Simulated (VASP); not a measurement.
# ZrH3 in VASP: single point with LDA

Aim: the single point of ZrH3 with LDA.

Everything below comes from runs of VASP 6.6.1. Logs are shortened: lines on timing, memory, paths and dates and some standing lists are left out, and cuts for length are marked.

### Step 1. The cell of the first run

The cell holds a slab with vacuum, 24 atoms: a = 4.421 Å, b = 4.421 Å, c = 21.024 Å, α = 90.00°, β = 90.00°, γ = 60.00°.

### Step 2. Single point, LDA

Input file INCAR:

```
SYSTEM = ZrH3
PREC = Accurate
ENCUT = 400
EDIFF = 1E-6
ISMEAR = -1
SIGMA = 0.1
LREAL = .FALSE.
LASPH = .TRUE.
NELM = 120
ALGO = Normal
ISIF = 2
LWAVE = .FALSE.
LCHARG = .TRUE.
LDIPOL = .TRUE.
IDIPOL = 3
DIPOL = 0.5 0.5 0.500
GGA = CA
LELF = .TRUE.
LVHAR = .TRUE.
LVACPOTAV = .TRUE.
NBANDS = 63
GGA_COMPAT = .FALSE.
NELMDL = -8
```

Input file KPOINTS:

```
regular mesh
0
G
  5 5 1
  0 0 0
```

Input file POSCAR:

```
ZrH3
1.0
    4.4208853361      0.0000000000      0.0000000000
    2.2104426680      3.8285990083      0.0000000000
    0.0000000000      0.0000000000     21.0240944040
Zr H
6 18
Direct
    0.0000000000      0.0000000000      0.2853868464
    0.6666666667      0.6666666667      0.3712321078
    0.3333333333      0.3333333333      0.4570773693
    0.0000000000      1.0000000000      0.5429226307
    0.6666666667      0.6666666667      0.6287678922
    0.3333333333      0.3333333333      0.7146131536
    0.0000000000      0.5000000000      0.2853868464
    0.5000000000      1.0000000000      0.2853868464
    0.5000000000      0.5000000000      0.2853868464
    0.6666666667      0.1666666667      0.3712321078
    0.1666666667      0.6666666667      0.3712321078
    0.1666666667      0.1666666667      0.3712321078
    0.3333333333      0.8333333333      0.4570773693
    0.8333333333      0.3333333333      0.4570773693
    0.8333333333      0.8333333333      0.4570773693
    0.0000000000      0.5000000000      0.5429226307
    0.5000000000      1.0000000000      0.5429226307
    0.5000000000      0.5000000000      0.5429226307
    0.6666666667      0.1666666667      0.6287678922
    0.1666666667      0.6666666667      0.6287678922
    0.1666666667      0.1666666667      0.6287678922
    0.3333333333      0.8333333333      0.7146131536
    0.8333333333      0.3333333333      0.7146131536
    0.8333333333      0.8333333333      0.7146131536
```

Potentials or basis: VASP PAW LDA potentials, release 64 (Zr_sv, H).

Command:

```
$ cat potpaw_LDA.64/Zr_sv/POTCAR potpaw_LDA.64/H/POTCAR > POTCAR
$ mpirun -np 1 vasp_std > vasp.out
```

OUTCAR:

```text
SYSTEM = ZrH3
   PREC = Accurate
   ENCUT = 400
   EDIFF = 1E-6
   ISMEAR = -1
   LREAL = .FALSE.
   LASPH = .TRUE.
   NELM = 120
   ISIF = 2
   GGA = CA
   NELMDL = -8

 ion  position               nearest neighbor table
   1  0.000  0.000  0.285-  11 2.21  10 2.21  12 2.21   7 2.21   7 2.21   8 2.21   8 2.21   9 2.21
                             9 2.21   2 3.13   2 3.13   2 3.13
   2  0.667  0.667  0.371-   8 2.21   7 2.21   9 2.21  10 2.21  10 2.21  11 2.21  11 2.21  12 2.21
                            12 2.21  15 2.21  14 2.21  13 2.21   1 3.13   1 3.13   1 3.13   3 3.13
   3  0.333  0.333  0.457-  17 2.21  16 2.21  18 2.21  13 2.21  13 2.21  14 2.21  14 2.21  15 2.21
                            15 2.21  12 2.21  11 2.21  10 2.21   4 3.13   4 3.13   4 3.13   2 3.13
   4  0.000  0.000  0.543-  14 2.21  13 2.21  15 2.21  16 2.21  16 2.21  17 2.21  17 2.21  18 2.21
                            18 2.21  20 2.21  19 2.21  21 2.21   3 3.13   3 3.13   3 3.13   5 3.13
   5  0.667  0.667  0.629-  24 2.21  23 2.21  22 2.21  19 2.21  19 2.21  20 2.21  20 2.21  21 2.21
                            21 2.21  17 2.21  16 2.21  18 2.21   6 3.13   6 3.13   6 3.13   4 3.13
   6  0.333  0.333  0.715-  21 2.21  20 2.21  19 2.21  22 2.21  22 2.21  23 2.21  23 2.21  24 2.21
                            24 2.21   5 3.13   5 3.13   5 3.13
   7  0.000  0.500  0.285-   2 2.21   1 2.21   1 2.21
   8  0.500  0.000  0.285-   2 2.21   1 2.21   1 2.21
   9  0.500  0.500  0.285-   2 2.21   1 2.21   1 2.21
  10  0.667  0.167  0.371-   1 2.21   2 2.21   2 2.21   3 2.21
  11  0.167  0.667  0.371-   1 2.21   2 2.21   2 2.21   3 2.21
  12  0.167  0.167  0.371-   1 2.21   2 2.21   2 2.21   3 2.21
  13  0.333  0.833  0.457-   4 2.21   3 2.21   3 2.21   2 2.21
  14  0.833  0.333  0.457-   4 2.21   3 2.21   3 2.21   2 2.21
  15  0.833  0.833  0.457-   4 2.21   3 2.21   3 2.21   2 2.21
  16  0.000  0.500  0.543-   3 2.21   4 2.21   4 2.21   5 2.21
  17  0.500  0.000  0.543-   3 2.21   4 2.21   4 2.21   5 2.21
  18  0.500  0.500  0.543-   3 2.21   4 2.21   4 2.21   5 2.21
  19  0.667  0.167  0.629-   6 2.21   5 2.21   5 2.21   4 2.21
  20  0.167  0.667  0.629-   6 2.21   5 2.21   5 2.21   4 2.21
  21  0.167  0.167  0.629-   6 2.21   5 2.21   5 2.21   4 2.21
  22  0.333  0.833  0.715-   5 2.21   6 2.21   6 2.21
  23  0.833  0.333  0.715-   5 2.21   6 2.21   6 2.21
  24  0.833  0.833  0.715-   5 2.21   6 2.21   6 2.21

  LATTYP: Found a hexagonal cell.
 ALAT       =     4.4208853361
 C/A-ratio  =     4.7556298808

  Lattice vectors:

 A1 = (  -2.2104426680,  -3.8285990083,   0.0000000000)
 A2 = (   4.4208853361,   0.0000000000,   0.0000000000)
 A3 = (   0.0000000000,   0.0000000000,  21.0240944040)

Analysis of symmetry for initial positions (statically):
=====================================================================
 Subroutine PRICEL returns:
 Original cell was already a primitive cell.

 Routine SETGRP: Setting up the symmetry group for a
 hexagonal supercell.

 Subroutine GETGRP returns: Found 12 space group operations
 (whereof  6 operations were pure point group operations)
 out of a pool of 24 trial point group operations.

The static configuration has the point symmetry C_3v.
 The point group associated with its full space group is D_3d.

Analysis of symmetry for dynamics (positions and initial velocities):
=====================================================================
 Subroutine PRICEL returns:
 Original cell was already a primitive cell.

 Routine SETGRP: Setting up the symmetry group for a
 hexagonal supercell.

 Subroutine GETGRP returns: Found 12 space group operations
 (whereof  6 operations were pure point group operations)
 out of a pool of 24 trial point group operations.

The dynamic configuration has the point symmetry C_3v.
 The point group associated with its full space group is D_3d.

 Subroutine INISYM returns: Found 12 space group operations
 (whereof  6 operations are pure point group operations),
 and found     1 'primitive' translations

----------------------------------------------------------------------------------------

                                     Primitive cell

  volume of cell :     355.8496

  direct lattice vectors                    reciprocal lattice vectors
     4.420885336  0.000000000  0.000000000     0.226199036 -0.130596074  0.000000000
     2.210442668  3.828599008  0.000000000     0.000000000  0.261192148  0.000000000
     0.000000000  0.000000000 21.024094404     0.000000000  0.000000000  0.047564474

  length of vectors
     4.420885336  4.420885336 21.024094404     0.261192148  0.261192148  0.047564474

  position of ions in fractional coordinates (direct lattice)
[... 63 lines left out ...]
     0.045239807 -0.026119215  0.000000000     0.200000000  0.000000000  0.000000000
     0.000000000  0.052238430  0.000000000     0.000000000  0.200000000  0.000000000
     0.000000000  0.000000000  0.047564474     0.000000000  0.000000000  1.000000000

  Length of vectors
     0.052238430  0.052238430  0.047564474

  Shift w.r.t. Gamma in fractional coordinates (k-lattice)
     0.000000000  0.000000000  0.000000000

 Subroutine IBZKPT returns following result:
 ===========================================

 Found      5 irreducible k-points:

 Following reciprocal coordinates:
            Coordinates               Weight
  0.000000  0.000000  0.000000      1.000000
  0.200000  0.000000  0.000000      6.000000
  0.400000  0.000000  0.000000      6.000000
  0.400000  0.200000  0.000000      6.000000
 -0.400000  0.200000  0.000000      6.000000
   k-points           NKPTS =      5   k-points in BZ     NKDIM =      5   number of bands    NBANDS=     63
   number of dos      NEDOS =    301   number of ions     NIONS =     24
   total plane-waves  NPLWV = 126000
   dimension x,y,z NGX =    30 NGY =   30 NGZ =  140
   dimension x,y,z NGXF=    60 NGYF=   60 NGZF=  280
   ions per type =               6  18
   NGX,Y,Z   is equivalent  to a cutoff of  11.28, 11.28, 11.07 a.u.
   NGXF,Y,Z  is equivalent  to a cutoff of  22.56, 22.56, 22.14 a.u.
 SYSTEM =  ZrH3
   PREC   = accura    normal or accurate (medium, high low for compatibility)
   ISTART =      0    job   : 0-new  1-cont  2-samecut
   ICHARG =      2    charge: 1-file 2-atom 10-const
   ISPIN  =      1    spin polarized calculation?
   LNONCOLLINEAR =      F non collinear calculations
   LSORBIT =      F    spin-orbit coupling
   LASPH  =      T    aspherical Exc in radial PAW
   ENCUT  =  400.0 eV  29.40 Ry    5.42 a.u.   7.21  7.21 34.28*2*pi/ulx,y,z
   NELM   =    120;   NELMIN=  2; NELMDL= -8     # of ELM steps
   EDIFF  = 0.1E-05   stopping-criterion for ELM
   LREAL  =      F    real-space projection
   EDIFFG = 0.1E-04   stopping-criterion for IOM
   NSW    =      0    number of steps for IOM
   IBRION =     -1    ionic relax: 0-MD 1-quasi-New 2-CG
   NFREE  =      0    steps in history (QN), initial steepest desc. (CG)
   ISIF   =      2    stress and relaxation
   ISYM   =      2    0-nonsym 1-usesym 2-fastsym
   POTIM  = 0.5000    time-step for ionic-motion
   TEBEG  =    0.0;   TEEND  =   0.0 temperature during run
   PSTRESS=    0.0 pullay stress
   NELECT =      90.0000    total number of electrons
   NUPDOWN=      -1.0000    fix difference up-down
   EMIN   =  10.00;   EMAX   =-10.00  energy-range for DOS
   EFERMI =   0.00;   METHOD = LEGACY
   ISMEAR =    -1;   SIGMA  =   0.10  broadening in eV -4-tet -1-fermi 0-gaus
   EFERMI_NEDOS =   21; number of points for ismear=-14 and -15
   IALGO  =     38    algorithm
   IMIX   =      4    mixing-type and parameters
     AMIX     =   0.40;   BMIX     =  1.00
     AMIX_MAG =   1.60;   BMIX_MAG =  1.00
  volume/ion in A,a.u.               =      14.83       100.06
  Fermi-wavevector in a.u.,A,eV,Ry     =   1.035302  1.956436 14.583395  1.071849
  Thomas-Fermi vector in A             =   2.169638
   LORBIT       =      0    0 simple, 1 ext, 2 COOP (PROOUT), +10 PAW based schemes
   GGA     = CA    functional components
   LHFCALC =     F    Hartree Fock is set to
   AEXX    =    0.0000 exact exchange contribution
   IVDW    =     0    specifies the selected vdW correction
   LEPSILON=     F    determine dielectric tensor
   LRPA    =     F    only Hartree local field effects (RPA)
 non-spin polarized calculation
  energy-cutoff  :      400.00
  volume of cell :      355.85
 maximum number of plane-waves:      6490
 NGX is ok and might be reduce to    30

 dipolmoment           0.000000      0.000000      0.000000 electrons x Angstroem

 number of electron      89.9999997 magnetization

 dipolmoment           0.000000      0.000000     -0.000000 electrons x Angstroem

 Free energy of the ion-electron system (eV)
  ---------------------------------------------------
  ext. energy  EPLUGINS =         0.00000000
  ---------------------------------------------------
  free energy    TOTEN  =      -123.99276868 eV

  energy without entropy =     -123.82403627  energy(sigma->0) =     -123.90840248

 E-fermi :   2.4230     XC(G=0):  -6.9445

 val. band max:        2.3078820950   @ k =   0.0000   0.0000   0.0000
 cond. band min:       2.5434834960   @ k =   0.2000   0.0000   0.0000
 fundamental gap:      0.2356014010
 Fermi energy:         2.4229958508

 k-point     1 :       0.0000    0.0000    0.0000
  band No.  band energies     occupation
      1     -47.1195      2.00000
      2     -47.1195      2.00000
      3     -46.5678      2.00000
      4     -46.4796      2.00000
      5     -46.3734      2.00000
      6     -46.3604      2.00000
[... 289 lines left out ...]
     56       4.0173      0.00000
     57       4.1693      0.00000
 [bands above 57 left out]

------------------------ aborting loop because EDIFF is reached ----------------------------------------

  FORCE on cell =-STRESS in cart. coord.  units (eV):
  Direction    XX          YY          ZZ          XY          YZ          ZX
  --------------------------------------------------------------------------------------
  -------------------------------------------------------------------------------------
  Total      -14.4146837    -14.4146837    -12.3440270      0.0000000      0.0000000      0.0000000
  in kB      -64.9006831    -64.9006831    -55.5777566      0.0000000      0.0000000      0.0000000
  external PRESSURE =     -61.7930410 kB  Pullay stress =       0.0000000 kB

 VOLUME and BASIS-vectors are now :
 -----------------------------------------------------------------------------
  energy-cutoff  :      400.00
  volume of cell :      355.85
      direct lattice vectors                 reciprocal lattice vectors
     4.420885336  0.000000000  0.000000000     0.226199036 -0.130596074  0.000000000
     2.210442668  3.828599008  0.000000000     0.000000000  0.261192148  0.000000000
     0.000000000  0.000000000 21.024094404     0.000000000  0.000000000  0.047564474

 POSITION                                       TOTAL-FORCE (eV/Angst)
 -----------------------------------------------------------------------------------
      0.00000      0.00000      6.00000        -0.000000     -0.000000      1.865003
      4.42089      2.55240      7.80482        -0.000000      0.000000     -1.626107
      2.21044      1.27620      9.60964        -0.000000     -0.000000      0.299611
      0.00000      0.00000     11.41446        -0.000000      0.000000     -0.299611
      4.42089      2.55240     13.21928        -0.000000     -0.000000      1.626107
      2.21044      1.27620     15.02409        -0.000000      0.000000     -1.865003
[... 16 lines left out ...]
      4.42089      1.27620     15.02409        -0.000000      0.237793     -0.215746
      5.52611      3.19050     15.02409        -0.205935     -0.118897     -0.215746
 -----------------------------------------------------------------------------------
    total drift:                                0.000000      0.000000     -0.000000

  FREE ENERGIE OF THE ION-ELECTRON SYSTEM (eV)
  ---------------------------------------------------
  free  energy   TOTEN  =      -123.9927686801 eV

  energy  without entropy=     -123.8240362731  energy(sigma->0) =     -123.90840248
```

It took 3 min on 1 thread of Intel Xeon (Emerald Rapids), shared host; peak memory 0.29 GiB.

Results:

```yaml
Free_energy: -123.9928 eV
Largest_force: 1.865 eV/Å
Band_gap_on_the_k_mesh: zero (bands 45 and 46 overlap by 1.07 eV)
```

Forces in eV/Å, atoms in the order of the input:
```
Zr   0.000  0.000  1.865
Zr   0.000  0.000 -1.626
Zr   0.000  0.000  0.300
Zr   0.000  0.000 -0.300
Zr   0.000  0.000  1.626
Zr   0.000  0.000 -1.865
H   -0.206  0.119  0.216
H    0.000 -0.238  0.216
H    0.206  0.119  0.216
H    0.136 -0.079 -0.203
H    0.000  0.158 -0.203
H   -0.136 -0.079 -0.203
H   -0.014  0.008  0.034
H    0.000 -0.016  0.034
H    0.014  0.008  0.034
H    0.014 -0.008 -0.034
H    0.000  0.016 -0.034
H   -0.014 -0.008 -0.034
H   -0.136  0.079  0.203
H    0.000 -0.158  0.203
H    0.136  0.079  0.203
H    0.206 -0.119 -0.216
H    0.000  0.238 -0.216
H   -0.206 -0.119 -0.216
```

The gap in the log of VASP goes by the Fermi energy; the results here count the filled bands.